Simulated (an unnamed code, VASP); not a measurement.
One calculation of KF, two programs

```
K F
1.0
     0.00000    2.71054    3.11712
     2.56823    0.00000    3.11712
     2.56823    2.71054    0.00000
K F
1 1
Direct
  0.00000 0.00000 0.00000
  0.50000 0.50000 0.50000
```

Change from the starting cell: normal strain along x -0.0525, normal strain along z +0.1500.

Alike in both runs: task single point; functional PBE; k mesh 8 × 8 × 8; occupations gaussian, width 0.05 eV; no spin polarisation.

|  | VASP | unnamed code |
| --- | --- | --- |
| version | VASP 6.6.1 | unnamed code |
| potentials or method | VASP PAW PBE potentials, release 64 (K_sv, F) | scalar-relativistic, plane waves, PAW |
| plane-wave cutoff (eV) | 520 | 520 |
| valence electrons in the cell | 16 | 16 |

The unnamed code gave:

- gap on the k mesh at the Fermi level (eV): 5.39
- least direct gap on the mesh (eV): 5.39
- pressure (GPa): -0.4
- traceless stress, the component that is largest in VASP (GPa): 2.65

**Question.** What did VASP give for the same quantities?

**Answer.** gap on the k mesh at the Fermi level (eV): 5.37; least direct gap on the mesh (eV): 5.37; pressure (GPa): -0.4; traceless stress, the component that is largest in VASP (GPa): 2.78.

How long it took:

- unnamed code: 1.7 s of wall time on 1 thread of an Intel Xeon 6975P-C (Granite Rapids), started by `dft run input.yaml --threads 1 --pin off --max-ram 2048MiB --backend cpu --events-out ev --progress --plain --runs-dir out`.

Each run was timed once on a host shared with other jobs, which can slow it. A time includes anything else that the run computed. The unnamed code was a development build.
